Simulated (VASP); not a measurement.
# Al (C2/c) in VASP: further runs, part 2 of 2

VASP 6.6.1. Earlier steps stand in the parts before.

## Step 4: Single point, PBE (18.40 Å³/atom)

This run uses another cell than the first one, of 18.40 Å³/atom.

INCAR

```
SYSTEM = Al
PREC = Accurate ; ENCUT = 520
EDIFF = 1E-7 ; ISMEAR = -1
SIGMA = 0.1 ; LREAL = .FALSE.
LASPH = .TRUE. ; NELM = 80
ALGO = Normal ; ISIF = 2
LWAVE = .FALSE. ; LCHARG = .TRUE.
GGA = PE ; LELF = .TRUE.
LVHAR = .TRUE. ; NBANDS = 10
```

KPOINTS

```
Automatic mesh
0
G
  18 18 12
  0 0 0
```

POSCAR

```
Al
1.0
   -3.3443220105      2.9306502088      1.3894421962
    2.9306502088     -3.3443220105      1.3894421962
    2.4296511907      2.4296511907     -2.1470828586
Al
2
Direct
    0.9895469831      0.0104530169      0.0000000000
    0.7604530169      0.2395469831      0.5000000000
```

Potentials or basis: VASP PAW PBE potentials, release 64 (Al).

Launch:

```
$ cat potpaw_PBE.64/Al/POTCAR > POTCAR
$ mpirun -np 1 vasp_std > vasp.out
```

OUTCAR:

```text
SYSTEM = Al
   PREC = Accurate
   ENCUT = 520
   EDIFF = 1E-7
   ISMEAR = -1
   LREAL = .FALSE.
   LASPH = .TRUE.
   NELM = 80
   ISIF = 2
   GGA = PE

 ion  position               nearest neighbor table
   1  0.990  0.010  0.000-   2 2.81   2 2.81   2 2.87   2 2.87   2 2.89   2 2.89
   2  0.760  0.240  0.500-   1 2.81   1 2.81   1 2.87   1 2.87   1 2.89   1 2.89

  Warning from LATTYP: Got some problem with cell dimensions!
  Tried to take original basis but could not verify dimensions!
  LATTYP: Found a base centered monoclinic cell.
 ALAT       =     2.8397970324
 B/A-ratio  =     3.1249243220
 C/A-ratio  =     1.0283099690
 COS(beta)  =    -0.0105870494

  Lattice vectors:

 A1 = (   3.3443220105,  -2.9306502088,  -1.3894421962)
 A2 = (  -2.9306502088,   3.3443220105,  -1.3894421962)
 A3 = (   2.0159793890,   2.0159793890,   0.6318015338)

Analysis of symmetry for initial positions (statically):
=====================================================================
 Subroutine PRICEL returns:
 Original cell was already a primitive cell.

 Routine SETGRP: Setting up the symmetry group for a
 base centered monoclinic supercell.

 Subroutine GETGRP returns: Found  4 space group operations
 (whereof  2 operations were pure point group operations)
 out of a pool of  4 trial point group operations.

The static configuration has the point symmetry C_2 .
 The point group associated with its full space group is C_2h.

Analysis of symmetry for dynamics (positions and initial velocities):
=====================================================================
 Subroutine PRICEL returns:
 Original cell was already a primitive cell.

 Routine SETGRP: Setting up the symmetry group for a
 base centered monoclinic supercell.

 Subroutine GETGRP returns: Found  4 space group operations
 (whereof  2 operations were pure point group operations)
 out of a pool of  4 trial point group operations.

The dynamic configuration has the point symmetry C_2 .
[... 119 lines left out ...]
     AMIX     =   0.40;   BMIX     =  1.00
     AMIX_MAG =   1.60;   BMIX_MAG =  1.00
  volume/ion in A,a.u.               =      18.40       124.15
  Fermi-wavevector in a.u.,A,eV,Ry     =   0.894406  1.690183 10.884154  0.799963
  Thomas-Fermi vector in A             =   2.016607
   LORBIT       =      0    0 simple, 1 ext, 2 COOP (PROOUT), +10 PAW based schemes
   GGA     = PE    functional components
   LHFCALC =     F    Hartree Fock is set to
   AEXX    =    0.0000 exact exchange contribution
   IVDW    =     0    specifies the selected vdW correction
   LEPSILON=     F    determine dielectric tensor
   LRPA    =     F    only Hartree local field effects (RPA)
 non-spin polarized calculation
  energy-cutoff  :      520.00
  volume of cell :       36.79
 maximum number of plane-waves:      1012
   NGX = 17   NGY = 17   NGZ = 15

 number of electron       6.0000000 magnetization

 Free energy of the ion-electron system (eV)
  ---------------------------------------------------
  ext. energy  EPLUGINS =         0.00000000
  ---------------------------------------------------
  free energy    TOTEN  =        -7.32667991 eV

  energy without entropy =       -7.29930700  energy(sigma->0) =       -7.31299345

 E-fermi :   6.8233     XC(G=0):  -9.7721

 val. band max:        6.8220911748   @ k =  -0.3889   0.3889   0.2500
 cond. band min:       6.8237598455   @ k =   0.2222   0.1667   0.2500
 fundamental gap:      0.0016686707
 Fermi energy:         6.8232501214

 k-point     1 :       0.0000    0.0000    0.0000
  band No.  band energies     occupation
      1      -3.5904      2.00000
      2       3.4995      2.00000
      3       4.1737      2.00000
      4      12.3793      0.00000
      5      12.8689      0.00000
      6      14.5272      0.00000
      7      15.7004      0.00000
      8      16.0183      0.00000
      9      17.3057      0.00000
     10      18.6781      0.00000
[... 287 lines left out ...]
 k-point    24 :      -0.2222    0.0556   -0.0000
  band No.  band energies     occupation
      1      -2.4775      2.00000
      2       2.8816      2.00000
      3       6.8550      0.84273
      4       8.4252      0.00000
      5      10.3743      0.00000
      6      12.1093      0.00000
      7      14.0277      0.00000
      8      17.5235      0.00000
      9      18.9691      0.00000
     10      20.0664      0.00000

 [... further k-points ...]
[... 5 lines left out ...]
  --------------------------------------------------------------------------------------
  -------------------------------------------------------------------------------------
  Total       -0.6162842     -0.6162842     -0.6026091      0.0432269      0.0027215      0.0027215
  in kB      -26.8361658    -26.8361658    -26.2406824      1.8823206      0.1185083      0.1185083
  external PRESSURE =     -26.6376713 kB  Pullay stress =       0.0000000 kB

 VOLUME and BASIS-vectors are now :
 -----------------------------------------------------------------------------
  energy-cutoff  :      520.00
  volume of cell :       36.79
      direct lattice vectors                 reciprocal lattice vectors
    -3.344322010  2.930650209  1.389442196     0.103406212  0.262769467  0.414366483
     2.930650209 -3.344322010  1.389442196     0.262769467  0.103406212  0.414366483
     2.429651191  2.429651191 -2.147082859     0.236963346  0.236963346  0.070549933

 POSITION                                       TOTAL-FORCE (eV/Angst)
 -----------------------------------------------------------------------------------
     -3.27873      2.86506      1.38944         0.005736     -0.005736     -0.000000
     -0.62635      2.64233      0.31590        -0.005736      0.005736      0.000000
 -----------------------------------------------------------------------------------
    total drift:                               -0.000000     -0.000000      0.000000

  FREE ENERGIE OF THE ION-ELECTRON SYSTEM (eV)
  ---------------------------------------------------
  free  energy   TOTEN  =        -7.3266799102 eV

  energy  without entropy=       -7.2993069964  energy(sigma->0) =       -7.31299345
```

OSZICAR:

```text
N       E                     dE             d eps       ncg     rms          rms(c)
DAV:   1    -0.379477520312E+00   -0.37948E+00   -0.20684E+03 20796   0.429E+02
DAV:   2    -0.719368498923E+01   -0.68142E+01   -0.65607E+01 26938   0.532E+01
DAV:   3    -0.736317717720E+01   -0.16949E+00   -0.16824E+00 27438   0.659E+00
DAV:   4    -0.736409937616E+01   -0.92220E-03   -0.92209E-03 25188   0.535E-01
DAV:   5    -0.736410907139E+01   -0.96952E-05   -0.96953E-05 25390   0.528E-02    0.170E+00
DAV:   6    -0.734076837824E+01    0.23341E-01   -0.16649E-02 23440   0.469E-01    0.101E+00
DAV:   7    -0.732712098028E+01    0.13647E-01   -0.15820E-02 23248   0.562E-01    0.142E-01
DAV:   8    -0.732668909160E+01    0.43189E-03   -0.17366E-03 23106   0.184E-01    0.807E-02
DAV:   9    -0.732668018216E+01    0.89094E-05   -0.68576E-05 24780   0.478E-02    0.307E-02
DAV:  10    -0.732668069791E+01   -0.51575E-06   -0.17332E-06 24522   0.886E-03    0.338E-03
DAV:  11    -0.732668007021E+01    0.62771E-06   -0.76494E-08 17058   0.134E-03    0.231E-03
DAV:  12    -0.732667991764E+01    0.15257E-06   -0.89073E-09 12172   0.506E-04    0.149E-04
DAV:  13    -0.732667991023E+01    0.74090E-08   -0.92421E-10 11612   0.191E-04
   1 F= -.73266799E+01 E0= -.73129935E+01  d E =-.273729E-01
```

stdout:

```text
POSCAR found type information on POSCAR Al
 POSCAR found :  1 types and       2 ions
 scaLAPACK will be used
 LDA part: xc-table for (Slater+PW92), standard interpolation
 POSCAR, INCAR and KPOINTS ok, starting setup
 FFT: planning ... GRIDC
 FFT: planning ... GRID_SOFT
 FFT: planning ... GRID
 WAVECAR not read
 entering main loop
```

Wall time 4.4 min (1 thread of AMD EPYC 9R45 (Zen 5), shared host); peak memory 0.39 GiB.

Results:

```yaml
Free_energy: -7.3267 eV
Pressure: -2.7 GPa
Largest_force: 0.008 eV/Å
Band_gap_on_the_k_mesh: zero (bands 3 and 4 overlap by 9.16 eV)
```

Forces in eV/Å, atoms in the order of the input:
```
Al   0.006 -0.006  0.000
Al  -0.006  0.006  0.000
```

Levels at points of the mesh, in eV from the Fermi level:
| k point | band 1 | band 2 | band 3 | band 4 | band 5 | band 6 | band 7 | band 8 |
| --- | --- | --- | --- | --- | --- | --- | --- | --- |
| (0.00, 0.00, 0.00) | -10.41 | -3.32 | -2.65 | 5.56 | 6.05 | 7.70 | 8.88 | 9.20 |
| (0.50, 0.00, 0.00) | -2.01 | -1.87 | -0.81 | -0.63 | 1.58 | 1.71 | 3.28 | 3.39 |
| (0.50, 0.50, 0.00) | -8.98 | -8.03 | 5.36 | 5.63 | 6.59 | 6.74 | 6.80 | 7.71 |
| (0.00, 0.00, 0.50) | -6.14 | -6.14 | 0.70 | 0.70 | 1.49 | 1.49 | 11.36 | 11.36 |
| (0.50, 0.00, 0.50) | -5.79 | -5.20 | -2.30 | -1.04 | 4.94 | 5.72 | 9.41 | 10.24 |
| (0.50, 0.50, 0.50) | -4.76 | -4.76 | -3.81 | -3.81 | 9.07 | 9.07 | 9.49 | 9.49 |

## Step 5: Overview

```tsv
cell	k mesh	gap on the mesh (eV)	pressure (GPa)	largest force (eV/Å)
a = 4.598, b = 4.598, c = 3.999 Å, angles 102.2, 102.2, 144.5°, 2 atoms	13 × 13 × 9	none	0.0	-
a = 4.406, b = 4.406, c = 3.832 Å, angles 102.2, 102.2, 144.5°, 2 atoms	18 × 18 × 12	none	11.9	0.08
a = 4.659, b = 4.659, c = 4.052 Å, angles 102.2, 102.2, 144.5°, 2 atoms	18 × 18 × 12	none	-2.7	0.01
```

Alike in all rows: task single point; level PBE; potentials or basis VASP PAW PBE potentials, release 64 (Al); no spin polarisation; cutoff (eV) 520; smearing fermi-dirac 0.1 eV.

Caveats: the cell stands under pressure (at least some runs).

Absolute energies hang on the potentials; compare differences alone.
